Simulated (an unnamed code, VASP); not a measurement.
# One calculation of AlN, two programs

The input INCAR:

```
SYSTEM = AlN
PREC     = Accurate       ! precision mode
ENCUT    = 520            ! plane-wave cutoff, eV
EDIFF    = 1E-6           ! SCF threshold, eV
ISMEAR   = 0              ! smearing method
SIGMA    = 0.05           ! smearing width, eV
LREAL    = .FALSE.        ! projectors in reciprocal space
LASPH    = .TRUE.         ! aspherical terms in the spheres
NELM     = 60             ! most SCF steps
ALGO     = Normal         ! electronic algorithm
ISIF     = 2              ! what is computed and relaxed
LWAVE    = .FALSE.        ! write WAVECAR
LCHARG   = .FALSE.        ! write CHGCAR
GGA      = PS             ! functional
NBANDS   = 26             ! bands
```

File KPOINTS:

```
Automatic mesh
0
G
  8 8 8
  0 0 0
```

Contents of POSCAR:

```
AlN
1.0
   -3.1135599857      0.0000000000      0.0000000000
    0.0000000000      5.3928440876      0.0000000000
    1.5567799928     -2.6964220438     -4.9833504711
Al N
4 4
Direct
    1.0275114117      0.3265624247      0.9984958893
    0.5275114117      0.8265624247      0.9984958893
    0.2209844776      0.9219334646      0.4984958893
    0.7209844776      0.4219334646      0.4984958893
    0.7829992322      0.1286024475      0.6164985473
    0.2829992322      0.6286024475      0.6164985473
    0.0834993151      0.7378960998      0.1164985473
    0.5834993151      0.2378960998      0.1164985473
```

Input for the unnamed code:

```yaml
crystal:
  lattice:
    - [-3.1135599857, 0.0, 0.0]
    - [0.0, 5.3928440876, 0.0]
    - [1.5567799928, -2.6964220438, -4.9833504711]
  atoms:
    - { symbol: Al, position: [1.0275114117, 0.3265624247, 0.9984958893] }
    - { symbol: Al, position: [0.5275114117, 0.8265624247, 0.9984958893] }
    - { symbol: Al, position: [0.2209844776, 0.9219334646, 0.4984958893] }
    - { symbol: Al, position: [0.7209844776, 0.4219334646, 0.4984958893] }
    - { symbol: "N", position: [0.7829992322, 0.1286024475, 0.6164985473] }
    - { symbol: "N", position: [0.2829992322, 0.6286024475, 0.6164985473] }
    - { symbol: "N", position: [0.0834993151, 0.7378960998, 0.1164985473] }
    - { symbol: "N", position: [0.5834993151, 0.2378960998, 0.1164985473] }
basis:
  ecutwfc: 520.0
kpoints:
  mp_grid: { grid: [8, 8, 8] }
hamiltonian:
  xc: pbesol
  pseudopotentials: { kind: paw, paw: { folder: soft_1 } }
scf:
  occupations: { method: gaussian, width: 0.05 }
output:
  forces: true
  stress: true
  eigenvalues: true
  write_density: true
  write_potential: true
  elf: true
  volumetric_format: npy
```

Change from the starting cell: mode 4 frozen in at -0.088 Å and mode 15 at -0.070 Å (largest displacements).

Alike in both runs: task single point; functional PBEsol; k mesh 8 × 8 × 8; occupations gaussian, width 0.05 eV; no spin polarisation.

|  | VASP | unnamed code |
| --- | --- | --- |
| version | VASP 6.6.1 | unnamed code |
| potentials or method | VASP PAW PBE potentials, release 64 (Al, N) | scalar-relativistic, plane waves, PAW |
| plane-wave cutoff (eV) | 520 | 520 |
| valence electrons in the cell | 32 | 32 |

```csv
,VASP,unnamed code,unnamed code less VASP
gap on the k mesh at the Fermi level (eV),3.99,3.97,-0.016
least direct gap on the mesh (eV),3.99,3.97,-0.016
pressure (GPa),1.2,1.2,-0.03
"traceless stress, the component that is largest in VASP (GPa)",7.28,7.17,-0.109
rms of the force components (eV/Å),0.763,0.757,-0.0064
```

VASP's potentials were made for PBE, not for PBEsol, and the unnamed code warns of the same on its side. Atom by atom the forces differ by 0.006 eV/Å (rms over components).

Run times:

- unnamed code: 21 s of wall time on 2 threads of an Arm Neoverse V1, started by `dft run input.yaml --threads 2 --pin off --max-ram 4096MiB --backend cpu --events-out ev --progress --plain --runs-dir out`.

Each run was timed once on a host shared with other jobs, which can slow it. A run may also have computed things that aren't shown. The unnamed code was a development build. These times show the scale of the cost.
